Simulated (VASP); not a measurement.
**TaGe3: single point with PBE**

Crystal: TaGe3.

```xyz
4
Lattice="-1.9510 1.9510 4.6032 1.9510 -1.9510 4.6032 1.9510 1.9510 -4.6032" Properties=species:S:1:pos:R:3 pbc="T T T"
Ta    0.0000    0.0000    0.0000
Ge    0.0000    0.0000    4.6032
Ge    1.9510    0.0000    2.3016
Ge    0.0000    1.9510    2.3016
```

- Program: VASP 6.6.1
- Task: single point
- Functional: PBE
- Potentials or basis: VASP PAW PBE potentials, release 64 (Ta_pv, Ge_d)
- Cutoff: 520 eV
- k mesh: 16 × 16 × 16
- Occupations: gaussian, width 0.1 eV
- Spin: no spin polarisation
- Dipole correction: no
- Further INCAR settings: ALGO = Normal; EDIFF = 1e-06; NBANDS = 34

```yaml
Pressure: 0.1 GPa
Band_gap_on_the_k_mesh: zero (an odd number of electrons rules out a gap without spin polarisation)
```

Levels at points of the mesh, in eV from the Fermi level:
```csv
k point,band 24,band 25,band 26,band 27,band 28,band 29
"(0.00, 0.00, 0.00)",-3.43,-3.10,-0.30,-0.30,0.00,1.83
"(0.50, 0.00, 0.00)",-2.33,-1.09,-0.29,0.06,0.11,1.13
"(0.50, 0.50, 0.00)",-4.52,-3.19,-0.69,0.77,0.80,1.37
"(0.50, 0.50, 0.50)",-2.46,-0.35,-0.35,0.06,0.16,2.02
```

Wall time 20 min on 1 thread of AMD EPYC (Zen 4), with other jobs on the host, peak memory 0.74 GiB.

Caveat: spin-orbit coupling is left out, which moves the levels of the heavy elements; an odd number of electrons without spin polarisation forces a metal; a magnetic or distorted state may lie lower.
